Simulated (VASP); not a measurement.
The system is CdSnO2.

```
Cd Sn O
1.0
     4.60409    0.00000    0.00000
     0.00000    4.60409    0.00000
     0.00000    0.00000    2.71228
Cd Sn O
1 1 2
Direct
  0.50000 0.50000 0.50000
  0.00000 0.00000 0.00000
  0.50000 0.00000 0.00000
  0.00000 0.50000 0.00000
```

```yaml
Program: VASP 6.6.1
Task: relaxation of cell and atoms
Functional: PBE
Potentials_or_basis: VASP PAW PBE potentials, release 64 (Cd, Sn_d, O)
Cutoff: 600 eV
k_mesh: 10 × 10 × 16
Occupations: gaussian, width 0.1 eV
Spin: no spin polarisation
```

At the start: pressure -0.6 GPa; volume 14.37 Å³/atom.

How do energy, volume and symmetry change on relaxing?

Over 7 steps the energy falls by 183.2 meV/atom and the volume is 14.69 Å³/atom (+2.2 %); space group P4/mmm (No. 123, to 0.1 Å) before and after.

The path:
```
step  energy change (eV)  largest force (eV/Å)  pressure (GPa)  volume (Å³)
   1              0.0000                0.0000           -0.61        57.49
   2             -0.7039                0.0000            4.34        56.52
   3             -0.7056                0.0000            3.98        56.57
   4             -0.7285                0.0000           -1.44        59.45
   5             -0.7315                0.0000           -0.15        58.70
   6             -0.7326                0.0000           -0.03        58.75
   7             -0.7326                0.0000            0.02        58.76
```

Final structure:
```
Cd Sn O
1.0
     4.37780    0.00000    0.00000
     0.00000    4.37780    0.00000
     0.00000    0.00000    3.06610
Cd Sn O
1 1 2
Direct
  0.50000 0.50000 0.50000
  0.00000 0.00000 0.00000
  0.50000 0.00000 0.00000
  0.00000 0.50000 0.00000
```

Time and hardware: the PBE cell relaxation behind this (4 atoms in its input) needed 21 min (wall time) on one MPI rank of Intel Xeon Platinum 8259CL (Skylake/Cascade Lake). Command: `mpirun -np 1 vasp_std > vasp.out`. The host was shared, so the time is rough.
